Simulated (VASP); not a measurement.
A run of VASP 6.6.1 is set up as follows.

Contents of POSCAR:

```
AlFe3H
1.0
    3.6995535300      0.0000000000      0.0000000000
    0.0000000000      3.6995535300      0.0000000000
    0.0000000000      0.0000000000      3.6995535300
Al Fe H
1 3 1
Direct
    0.5000000000      0.5000000000      0.5000000000
    0.5000000000      0.0000000000      0.0000000000
    0.0000000000      0.5000000000      0.0000000000
    0.0000000000      0.0000000000      0.5000000000
    0.0000000000      0.0000000000      0.0000000000
```

The input INCAR.step1:

```
SYSTEM = AlFe3H
  PREC = Accurate
  ENCUT = 520
  ISMEAR = 0
  SIGMA = 0.1
  LREAL = .False.
  LASPH = .True.
  NELM = 80
  NBANDS = 22
  GGA = PE
  ALGO = Normal
  EDIFF = 1E-4
  LWAVE = .True.
  LCHARG = .False.
```

The input INCAR.step2:

```
SYSTEM = AlFe3H
  PREC = Accurate
  ENCUT = 520
  EDIFF = 1E-6
  ISMEAR = 0
  SIGMA = 0.1
  LREAL = .False.
  LASPH = .True.
  NELM = 80
  ALGO = Normal
  ISIF = 2
  LWAVE = .False.
  LCHARG = .False.
  METAGGA = R2SCAN
  LMIXTAU = .True.
  NBANDS = 22
  ISTART = 1
```

Contents of KPOINTS:

```
regular mesh
0
Gamma
  10 10 10
  0 0 0
```

Potentials or basis: VASP PAW PBE potentials, release 64 (Al, Fe, H).

Launch:

```console
$ cat potpaw_PBE.64/Al/POTCAR potpaw_PBE.64/Fe/POTCAR potpaw_PBE.64/H/POTCAR > POTCAR
$ cp INCAR.step1 INCAR
$ mpirun -np 1 vasp_std > vasp.out
$ cp INCAR.step2 INCAR
$ mpirun -np 1 vasp_std > vasp.out
```

Q: Predict the band gap on the k mesh.

A: Zero (bands 14 and 15 overlap by 0.81 eV).

Q: What does it give for the pressure?

A: -20.2 GPa.

Caveat: the cell stands under tension; the PAW data sets were made with another functional, which shifts forces and pressure a little; the run has no spin polarisation. Spin polarisation is off, so any magnetic state and its effect on volume and gap are missing.

The r2SCAN single point behind this (5 atoms in its input) needed 5.7 min on one MPI rank of Intel Xeon 8259CL. The host was shared with other jobs, which can slow a run.
